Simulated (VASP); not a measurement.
# Nb (R-3m) in VASP: a series of runs

Runs on Nb. Level: PBE. Tasks: single point.

All numbers are computed with VASP 6.6.1; they aren't measurements. Logs are shortened: lines on timing, memory, paths and dates and some standing lists are left out, and cuts for length are marked.

### 1 The cell of the first run

Symmetry: R-3m, No. 166, trigonal system. Conventional cell: a = 5.586 Å, b = 5.586 Å, c = 28.875 Å, α = 90.00°, β = 90.00°, γ = 120.00°. Nb (site symmetry m) has 7 Nb at 2.71 to 2.81 Å within 3.6 Å. Within 3.6 Å of Nb (site symmetry m) lie 8 Nb at 2.76 to 2.85 Å.

### 2 Single point, PBE

Input file INCAR:

```
ALGO = Normal
EDIFF = 1E-6
ENCUT = 520
GGA = PE
ISIF = 2
ISMEAR = 0
LASPH = True
LCHARG = True
LELF = True
LREAL = False
LVHAR = True
LWAVE = False
NBANDS = 90
NELM = 100
PREC = Accurate
SIGMA = 0.1
```

Input file KPOINTS:

```
k-points
0
Gamma
  6 6 6
```

Input file POSCAR:

```
Nb
1.0
    2.7930085277      1.6125442254      9.6250856104
   -2.7930085277      1.6125442254      9.6250856104
    0.0000000000     -3.2250884507      9.6250856104
Nb
12
Direct
    0.0480982736      0.5446215695      0.0480982736
    0.0480982736      0.0480982736      0.5446215695
    0.5446215695      0.0480982736      0.0480982736
    0.9519017264      0.4553784305      0.9519017264
    0.4553784305      0.9519017264      0.9519017264
    0.9519017264      0.9519017264      0.4553784305
    0.2091870046      0.7031237224      0.2091870046
    0.2091870046      0.2091870046      0.7031237224
    0.7031237224      0.2091870046      0.2091870046
    0.7908129954      0.2968762776      0.7908129954
    0.2968762776      0.7908129954      0.7908129954
    0.7908129954      0.7908129954      0.2968762776
```

Potentials or basis: VASP PAW PBE potentials, release 64 (Nb_sv).

Launch:

```bash
$ cat potpaw_PBE.64/Nb_sv/POTCAR > POTCAR
$ mpirun -np 1 vasp_std > vasp.out
```

OUTCAR:

```text
EDIFF = 1E-6
   ENCUT = 520
   GGA = PE
   ISIF = 2
   ISMEAR = 0
   LASPH = True
   LREAL = False
   NELM = 100
   PREC = Accurate

 ion  position               nearest neighbor table
   1  0.048  0.545  0.048-   4 2.71   3 2.77   2 2.77  12 2.81  11 2.81   3 2.81   2 2.81
   2  0.048  0.048  0.545-   6 2.71   3 2.77   1 2.77  10 2.81  11 2.81   1 2.81   3 2.81
   3  0.545  0.048  0.048-   5 2.71   1 2.77   2 2.77  12 2.81  10 2.81   1 2.81   2 2.81
   4  0.952  0.455  0.952-   1 2.71   5 2.77   6 2.77   8 2.81   9 2.81   5 2.81   6 2.81
   5  0.455  0.952  0.952-   3 2.71   4 2.77   6 2.77   8 2.81   7 2.81   4 2.81   6 2.81
   6  0.952  0.952  0.455-   2 2.71   4 2.77   5 2.77   7 2.81   9 2.81   4 2.81   5 2.81
   7  0.209  0.703  0.209-   9 2.76   8 2.76   6 2.81   5 2.81   9 2.83   8 2.83  12 2.85  11 2.85

   8  0.209  0.209  0.703-   7 2.76   9 2.76   4 2.81   5 2.81   7 2.83   9 2.83  10 2.85  11 2.85

   9  0.703  0.209  0.209-   7 2.76   8 2.76   6 2.81   4 2.81   7 2.83   8 2.83  12 2.85  10 2.85

  10  0.791  0.297  0.791-  11 2.76  12 2.76   2 2.81   3 2.81  11 2.83  12 2.83   8 2.85   9 2.85

  11  0.297  0.791  0.791-  10 2.76  12 2.76   2 2.81   1 2.81  10 2.83  12 2.83   8 2.85   7 2.85

  12  0.791  0.791  0.297-  10 2.76  11 2.76   1 2.81   3 2.81  11 2.83  10 2.83   7 2.85   9 2.85

  LATTYP: Found a trigonal (rhomboedric) cell.
 ALAT       =    10.1510328796
 COS(alpha) =     0.8485901776

  Lattice vectors:

 A1 = (   2.7930085277,   1.6125442254,   9.6250856104)
 A2 = (  -2.7930085277,   1.6125442254,   9.6250856104)
 A3 = (   0.0000000000,  -3.2250884507,   9.6250856104)

Analysis of symmetry for initial positions (statically):
=====================================================================
 Subroutine PRICEL returns:
 Original cell was already a primitive cell.

 Routine SETGRP: Setting up the symmetry group for a
 trigonal (rhombohedral) supercell.

 Subroutine GETGRP returns: Found 12 space group operations
 (whereof 12 operations were pure point group operations)
 out of a pool of 12 trial point group operations.

The static configuration has the point symmetry D_3d.

Analysis of symmetry for dynamics (positions and initial velocities):
=====================================================================
 Subroutine PRICEL returns:
 Original cell was already a primitive cell.

 Routine SETGRP: Setting up the symmetry group for a
 trigonal (rhombohedral) supercell.

 Subroutine GETGRP returns: Found 12 space group operations
 (whereof 12 operations were pure point group operations)
 out of a pool of 12 trial point group operations.

The dynamic configuration has the point symmetry D_3d.

 Subroutine INISYM returns: Found 12 space group operations
 (whereof 12 operations are pure point group operations),
 and found     1 'primitive' translations

----------------------------------------------------------------------------------------

                                     Primitive cell

  volume of cell :     260.0996

  direct lattice vectors                    reciprocal lattice vectors
     2.793008528  1.612544225  9.625085610     0.179018429  0.103356338  0.034631727
    -2.793008528  1.612544225  9.625085610    -0.179018429  0.103356338  0.034631727
     0.000000000 -3.225088451  9.625085610     0.000000000 -0.206712677  0.034631727

  length of vectors
    10.151032880 10.151032880 10.151032880     0.209593624  0.209593624  0.209593624

  position of ions in fractional coordinates (direct lattice)
     0.048098274  0.544621570  0.048098274
     0.048098274  0.048098274  0.544621570
     0.544621570  0.048098274  0.048098274
     0.951901726  0.455378430  0.951901726
     0.455378430  0.951901726  0.951901726
     0.951901726  0.951901726  0.455378430
     0.209187005  0.703123722  0.209187005
     0.209187005  0.209187005  0.703123722
     0.703123722  0.209187005  0.209187005
     0.790812995  0.296876278  0.790812995
     0.296876278  0.790812995  0.790812995
     0.790812995  0.790812995  0.296876278

  ion indices of the primitive-cell ions
   primitive index   ion index
                 1           1
                 2           2
                 3           3
                 4           4
                 5           5
                 6           6
                 7           7
                 8           8
                 9           9
                10          10
                11          11
                12          12

----------------------------------------------------------------------------------------

 KPOINTS: k-points

Automatic generation of k-mesh.
 Grid dimensions read from file:
 generate k-points for:    6    6    6

 Generating k-lattice:

  Cartesian coordinates                     Fractional coordinates (reciprocal lattice)
     0.029836405  0.017226056  0.005771954     0.166666667  0.000000000  0.000000000
    -0.029836405  0.017226056  0.005771954     0.000000000  0.166666667  0.000000000
     0.000000000 -0.034452113  0.005771954     0.000000000  0.000000000  0.166666667

  Length of vectors
     0.034932271  0.034932271  0.034932271

  Shift w.r.t. Gamma in fractional coordinates (k-lattice)
     0.000000000  0.000000000  0.000000000

 Subroutine IBZKPT returns following result:
 ===========================================

 Found     32 irreducible k-points:

 Following reciprocal coordinates:
            Coordinates               Weight
  0.000000  0.000000  0.000000      1.000000
  0.166667  0.000000 -0.000000      6.000000
  0.333333  0.000000  0.000000      6.000000
  0.500000 -0.000000 -0.000000      3.000000
  0.166667  0.166667 -0.000000      6.000000
  0.333333  0.166667 -0.000000     12.000000
[... 16 lines left out ...]
  0.500000  0.500000  0.166667      6.000000
 -0.333333  0.500000  0.166667     12.000000
 [... further k-points ...]
   k-points           NKPTS =     32   k-points in BZ     NKDIM =     32   number of bands    NBANDS=     90
   number of dos      NEDOS =    301   number of ions     NIONS =     12
   total plane-waves  NPLWV = 512000
   dimension x,y,z NGX =    80 NGY =   80 NGZ =   80
   dimension x,y,z NGXF=   160 NGYF=  160 NGZF=  160
   ions per type =              12
   NGX,Y,Z   is equivalent  to a cutoff of  13.10, 13.10, 13.10 a.u.
   NGXF,Y,Z  is equivalent  to a cutoff of  26.20, 26.20, 26.20 a.u.
 SYSTEM =  unknown system
   PREC   = accura    normal or accurate (medium, high low for compatibility)
   ISTART =      0    job   : 0-new  1-cont  2-samecut
   ICHARG =      2    charge: 1-file 2-atom 10-const
   ISPIN  =      1    spin polarized calculation?
   LNONCOLLINEAR =      F non collinear calculations
   LSORBIT =      F    spin-orbit coupling
   LASPH  =      T    aspherical Exc in radial PAW
   ENCUT  =  520.0 eV  38.22 Ry    6.18 a.u.  18.87 18.87 18.87*2*pi/ulx,y,z
   NELM   =    100;   NELMIN=  2; NELMDL= -5     # of ELM steps
   EDIFF  = 0.1E-05   stopping-criterion for ELM
   LREAL  =      F    real-space projection
   EDIFFG = 0.1E-04   stopping-criterion for IOM
   NSW    =      0    number of steps for IOM
   IBRION =     -1    ionic relax: 0-MD 1-quasi-New 2-CG
   NFREE  =      0    steps in history (QN), initial steepest desc. (CG)
   ISIF   =      2    stress and relaxation
   ISYM   =      2    0-nonsym 1-usesym 2-fastsym
   POTIM  = 0.5000    time-step for ionic-motion
   TEBEG  =    0.0;   TEEND  =   0.0 temperature during run
   PSTRESS=    0.0 pullay stress
   NELECT =     156.0000    total number of electrons
   NUPDOWN=      -1.0000    fix difference up-down
   EMIN   =  10.00;   EMAX   =-10.00  energy-range for DOS
   EFERMI =   0.00;   METHOD = LEGACY
   ISMEAR =     0;   SIGMA  =   0.10  broadening in eV -4-tet -1-fermi 0-gaus
   EFERMI_NEDOS =   21; number of points for ismear=-14 and -15
   IALGO  =     38    algorithm
   IMIX   =      4    mixing-type and parameters
     AMIX     =   0.40;   BMIX     =  1.00
     AMIX_MAG =   1.60;   BMIX_MAG =  1.00
  volume/ion in A,a.u.               =      21.67       146.27
  Fermi-wavevector in a.u.,A,eV,Ry     =   1.380606  2.608967 25.933700  1.906073
  Thomas-Fermi vector in A             =   2.505468
   LORBIT       =      0    0 simple, 1 ext, 2 COOP (PROOUT), +10 PAW based schemes
   GGA     = PE    functional components
   LHFCALC =     F    Hartree Fock is set to
   AEXX    =    0.0000 exact exchange contribution
   IVDW    =     0    specifies the selected vdW correction
   LEPSILON=     F    determine dielectric tensor
   LRPA    =     F    only Hartree local field effects (RPA)
 non-spin polarized calculation
 Gauss-broadening in eV      SIGMA  =   0.10
  energy-cutoff  :      520.00
  volume of cell :      260.10
 maximum number of plane-waves:      7041
 NGX is ok and might be reduce to    80

 number of electron     156.0000007 magnetization

 Free energy of the ion-electron system (eV)
  ---------------------------------------------------
  ext. energy  EPLUGINS =         0.00000000
  ---------------------------------------------------
  free energy    TOTEN  =      -110.67968788 eV

  energy without entropy =     -110.61803998  energy(sigma->0) =     -110.64886393

 E-fermi :   8.7912     XC(G=0): -11.3134

 val. band max:        8.7829656406   @ k =  -0.1667   0.3333   0.1667
 cond. band min:       8.7927169411   @ k =  -0.3333   0.3333   0.3333
 fundamental gap:      0.0097513006
 Fermi energy:         8.7911856783

 k-point     1 :       0.0000    0.0000    0.0000
  band No.  band energies     occupation
      1     -45.9150      2.00000
      2     -45.8166      2.00000
      3     -45.7705      2.00000
      4     -45.6770      2.00000
      5     -45.6770      2.00000
      6     -45.6635      2.00000
[... 2221 lines left out ...]
     89      10.0892      0.00000
     90      10.2179      0.00000

 [... further k-points ...]

------------------------ aborting loop because EDIFF is reached ----------------------------------------

  FORCE on cell =-STRESS in cart. coord.  units (eV):
  Direction    XX          YY          ZZ          XY          YZ          ZX
  --------------------------------------------------------------------------------------
  -------------------------------------------------------------------------------------
  Total       -0.2195428     -0.2195428     -0.2998397     -0.0000000     -0.0000000      0.0000000
  in kB       -1.3523528     -1.3523528     -1.8469706     -0.0000000     -0.0000000      0.0000000
  external PRESSURE =      -1.5172254 kB  Pullay stress =       0.0000000 kB

 VOLUME and BASIS-vectors are now :
 -----------------------------------------------------------------------------
  energy-cutoff  :      520.00
  volume of cell :      260.10
      direct lattice vectors                 reciprocal lattice vectors
     2.793008528  1.612544225  9.625085610     0.179018429  0.103356338  0.034631727
    -2.793008528  1.612544225  9.625085610    -0.179018429  0.103356338  0.034631727
     0.000000000 -3.225088451  9.625085610     0.000000000 -0.206712677  0.034631727

 POSITION                                       TOTAL-FORCE (eV/Angst)
 -----------------------------------------------------------------------------------
     -1.38679      0.80067      6.16793        -0.004196      0.002423      0.005776
      0.00000     -1.60133      6.16793         0.000000     -0.004846      0.005776
      1.38679      0.80067      6.16793         0.004196      0.002423      0.005776
      1.38679     -0.80067     22.70733         0.004196     -0.002423     -0.005776
     -1.38679     -0.80067     22.70733        -0.004196     -0.002423     -0.005776
      0.00000      1.60133     22.70733         0.000000      0.004846     -0.005776
     -1.37957      0.79649     10.79451        -0.008514      0.004915      0.013092
      0.00000     -1.59299     10.79451         0.000000     -0.009831      0.013092
      1.37957      0.79649     10.79451         0.008514      0.004915      0.013092
      1.37957     -0.79649     18.08075         0.008514     -0.004915     -0.013092
     -1.37957     -0.79649     18.08075        -0.008514     -0.004915     -0.013092
      0.00000      1.59299     18.08075         0.000000      0.009831     -0.013092
 -----------------------------------------------------------------------------------
    total drift:                               -0.000000     -0.000000      0.000000

  FREE ENERGIE OF THE ION-ELECTRON SYSTEM (eV)
  ---------------------------------------------------
  free  energy   TOTEN  =      -110.6796878839 eV

  energy  without entropy=     -110.6180399844  energy(sigma->0) =     -110.64886393
```

Wall time 1.6 h (1 thread of Intel Xeon 6975P-C (Granite Rapids), shared host); peak memory 1.2 GiB.

Results:

- Free energy: -110.6797 eV
- Pressure: -0.2 GPa
- Largest force: 0.016 eV/Å
- Band gap on the k mesh: zero (bands 78 and 79 overlap by 0.96 eV)

Forces in eV/Å, atoms in the order of the input:
```
Nb  -0.004  0.002  0.006
Nb   0.000 -0.005  0.006
Nb   0.004  0.002  0.006
Nb   0.004 -0.002 -0.006
Nb  -0.004 -0.002 -0.006
Nb   0.000  0.005 -0.006
Nb  -0.009  0.005  0.013
Nb   0.000 -0.010  0.013
Nb   0.009  0.005  0.013
Nb   0.009 -0.005 -0.013
Nb  -0.009 -0.005 -0.013
Nb   0.000  0.010 -0.013
```

Levels at points of the mesh, in eV from the Fermi level:
| k point | band 74 | band 75 | band 76 | band 77 | band 78 | band 79 | band 80 | band 81 | band 82 | band 83 |
| --- | --- | --- | --- | --- | --- | --- | --- | --- | --- | --- |
| (0.00, 0.00, 0.00) | -0.70 | -0.70 | -0.50 | -0.50 | 0.25 | 0.25 | 0.36 | 1.44 | 1.44 | 2.00 |
| (0.50, 0.00, 0.00) | -0.59 | -0.41 | -0.41 | -0.33 | -0.24 | -0.18 | 0.04 | 0.21 | 0.34 | 0.45 |
| (0.50, 0.50, 0.00) | -0.46 | -0.45 | -0.39 | -0.37 | -0.08 | -0.08 | -0.02 | 0.10 | 0.34 | 0.43 |
| (0.50, 0.50, 0.50) | -0.35 | 0.07 | 0.07 | 0.66 | 0.70 | 0.81 | 1.12 | 1.16 | 1.16 | 1.40 |

### 3 Single point, PBE

This run uses another cell than the first one, of 19.43 Å³/atom.

Input file INCAR:

```
SYSTEM = Nb
  PREC = Accurate
  ENCUT = 520
  EDIFF = 1E-7
  ISMEAR = 0
  SIGMA = 0.1
  LREAL = .FALSE.
  LASPH = .TRUE.
  NELM = 100
  ALGO = Normal
  ISIF = 2
  LWAVE = .FALSE.
  LCHARG = .FALSE.
  GGA = PE
  NBANDS = 90
```

Input file KPOINTS:

```
Automatic mesh
0
G
  3 3 3
  0 0 0
```

Input file POSCAR:

```
Nb
1.0
    3.4048582722      1.9657958400      5.8066526585
   -3.4048582722      1.9657958400      5.8066526585
    0.0000000000     -3.9315916800      5.8066526585
Nb
12
Direct
    0.0101900000      0.6536100000      0.0101900000
    0.0101900000      0.0101900000      0.6536100000
    0.6536100000      0.0101900000      0.0101900000
    0.9898100000      0.3463900000      0.9898100000
    0.3463900000      0.9898100000      0.9898100000
    0.9898100000      0.9898100000      0.3463900000
    0.2211800000      0.6306000000      0.2211800000
    0.2211800000      0.2211800000      0.6306000000
    0.6306000000      0.2211800000      0.2211800000
    0.7788200000      0.3694000000      0.7788200000
    0.3694000000      0.7788200000      0.7788200000
    0.7788200000      0.7788200000      0.3694000000
```

Potentials or basis: VASP PAW PBE potentials, release 64 (Nb_sv).

Launch:

```bash
$ cat potpaw_PBE.64/Nb_sv/POTCAR > POTCAR
$ mpirun -np 1 vasp_std > vasp.out
```

OUTCAR:

```text
SYSTEM = Nb
   PREC = Accurate
   ENCUT = 520
   EDIFF = 1E-7
   ISMEAR = 0
   LREAL = .FALSE.
   LASPH = .TRUE.
   NELM = 100
   ISIF = 2
   GGA = PE

 ion  position               nearest neighbor table
   1  0.010  0.654  0.010-   4 2.31   2 2.43   3 2.43   7 2.49  11 2.50  12 2.50
   2  0.010  0.010  0.654-   6 2.31   3 2.43   1 2.43   8 2.49  10 2.50  11 2.50
   3  0.654  0.010  0.010-   5 2.31   2 2.43   1 2.43   9 2.49  10 2.50  12 2.50
   4  0.990  0.346  0.990-   1 2.31   6 2.43   5 2.43  10 2.49   9 2.50   8 2.50
   5  0.346  0.990  0.990-   3 2.31   6 2.43   4 2.43  11 2.49   7 2.50   8 2.50
   6  0.990  0.990  0.346-   2 2.31   4 2.43   5 2.43  12 2.49   9 2.50   7 2.50
   7  0.221  0.631  0.221-  11 2.47  12 2.47   1 2.49   5 2.50   6 2.50   8 2.79   9 2.79
   8  0.221  0.221  0.631-  10 2.47  11 2.47   2 2.49   4 2.50   5 2.50   7 2.79   9 2.79
   9  0.631  0.221  0.221-  10 2.47  12 2.47   3 2.49   4 2.50   6 2.50   8 2.79   7 2.79
  10  0.779  0.369  0.779-   9 2.47   8 2.47   4 2.49   3 2.50   2 2.50  12 2.79  11 2.79
  11  0.369  0.779  0.779-   7 2.47   8 2.47   5 2.49   1 2.50   2 2.50  12 2.79  10 2.79
  12  0.779  0.779  0.369-   7 2.47   9 2.47   6 2.49   3 2.50   1 2.50  10 2.79  11 2.79

  LATTYP: Found a trigonal (rhomboedric) cell.
[... 751 lines left out ...]

  FORCE on cell =-STRESS in cart. coord.  units (eV):
  Direction    XX          YY          ZZ          XY          YZ          ZX
  --------------------------------------------------------------------------------------
  -------------------------------------------------------------------------------------
  Total       64.4682138     64.4682138     70.9561070     -0.0000000     -0.0000000      0.0000000
  in kB      442.9367052    442.9367052    487.5125646     -0.0000000     -0.0000000      0.0000000
  external PRESSURE =     457.7953250 kB  Pullay stress =       0.0000000 kB

 VOLUME and BASIS-vectors are now :
 -----------------------------------------------------------------------------
  energy-cutoff  :      520.00
  volume of cell :      233.19
      direct lattice vectors                 reciprocal lattice vectors
     3.404858272  1.965795840  5.806652659     0.146848990  0.084783304  0.057405420
    -3.404858272  1.965795840  5.806652659    -0.146848990  0.084783304  0.057405420
     0.000000000 -3.931591680  5.806652659     0.000000000 -0.169566608  0.057405420

 POSITION                                       TOTAL-FORCE (eV/Angst)
 -----------------------------------------------------------------------------------
     -2.19075      1.26483      3.91363         2.429397     -1.402613     -0.520047
      0.00000     -2.52966      3.91363        -0.000000      2.805226     -0.520047
      2.19075      1.26483      3.91363        -2.429397     -1.402613     -0.520047
      2.19075     -1.26483     13.50633        -2.429397      1.402613      0.520047
     -2.19075     -1.26483     13.50633         2.429397      1.402613      0.520047
      0.00000      2.52966     13.50633        -0.000000     -2.805226      0.520047
     -1.39402      0.80484      6.23031         3.423282     -1.976433      1.088895
      0.00000     -1.60967      6.23031        -0.000000      3.952866      1.088895
      1.39402      0.80484      6.23031        -3.423282     -1.976433      1.088895
      1.39402     -0.80484     11.18965        -3.423282      1.976433     -1.088895
     -1.39402     -0.80484     11.18965         3.423282      1.976433     -1.088895
      0.00000      1.60967     11.18965        -0.000000     -3.952866     -1.088895
 -----------------------------------------------------------------------------------
    total drift:                               -0.000000      0.000000      0.000000

  FREE ENERGIE OF THE ION-ELECTRON SYSTEM (eV)
  ---------------------------------------------------
  free  energy   TOTEN  =       -95.0723371408 eV

  energy  without entropy=      -95.0137957679  energy(sigma->0) =      -95.04306645
```

stdout:

```text
POSCAR found type information on POSCAR Nb
 POSCAR found :  1 types and      12 ions
 scaLAPACK will be used
 LDA part: xc-table for (Slater+PW92), standard interpolation
 POSCAR, INCAR and KPOINTS ok, starting setup
 FFT: planning ... GRIDC
 FFT: planning ... GRID_SOFT
 FFT: planning ... GRID
 WAVECAR not read
 entering main loop
```

Run time: 7.6 min. Hardware: 1 thread of Intel Xeon 6975P-C (Granite Rapids), shared host; peak memory 0.42 GiB.

What came out:

```
Free energy            : -95.0723 eV
Pressure               : 45.8 GPa
Largest force          : 4.100 eV/Å
Band gap on the k mesh : zero (bands 78 and 79 overlap by 0.32 eV)
```

Forces in eV/Å, atoms in the order of the input:
```
Nb   2.429 -1.403 -0.520
Nb   0.000  2.805 -0.520
Nb  -2.429 -1.403 -0.520
Nb  -2.429  1.403  0.520
Nb   2.429  1.403  0.520
Nb   0.000 -2.805  0.520
Nb   3.423 -1.976  1.089
Nb   0.000  3.953  1.089
Nb  -3.423 -1.976  1.089
Nb  -3.423  1.976 -1.089
Nb   3.423  1.976 -1.089
Nb   0.000 -3.953 -1.089
```

Caveat: the k points lie up to 0.37 Å⁻¹ apart; forces of over 1 eV/Å act on the atoms, so gaps and moduli don't describe the material at rest.

The gap in the log of VASP goes by the Fermi energy; the results here count the filled bands.